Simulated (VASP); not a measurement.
Runs of VASP 6.6.1 on Yb. The structure is that of space group Fd-3m (No. 227), or close to it. The cells are those of the table. 

```csv
cell,k mesh,gap on the mesh (eV),pressure (GPa)
"a = 5.834 Å, angles 60.0°, 2 atoms",7 × 7 × 7,none,0.8
"a = 5.921 Å, angles 60.0°, 2 atoms",7 × 7 × 7,none,0.5
"a = 6.005 Å, angles 60.0°, 2 atoms",7 × 7 × 7,none,0.1
"a = 6.088 Å, angles 60.0°, 2 atoms",4 × 4 × 4,none,(b)
"a = 6.168 Å, angles 60.0°, 2 atoms",7 × 7 × 7,none,(a)
```

Alike in all rows: task single point; level r2SCAN; potentials or basis VASP PAW PBE potentials, release 64 (Yb); no spin polarisation; cutoff (eV) 520; smearing fermi-dirac 0.1 eV.

Problem. Fill in the values left out.

Solution. (a) -0.4; (b) 0.2.

Caveats: the PAW data sets were made with another functional, which shifts forces and pressure a little; spin-orbit coupling is left out, which moves the levels of the heavy elements.

A k mesh can miss the band edges, and the runs leave out spin-orbit coupling on Yb.

A gap of «none» marks levels without a gap at the run's occupations.

Time and hardware: 5 timed runs behind this (r2SCAN single point; inputs of 2 atoms) took 8.2 to 18 min of wall time each (median 15 min), on one MPI rank of AMD EPYC 9R45 (Zen 5) or Intel Xeon Platinum 8259CL (Skylake/Cascade Lake). Launch command: `mpirun -np 1 vasp_std > vasp.out`. The hosts were shared with other jobs, which can slow a run.
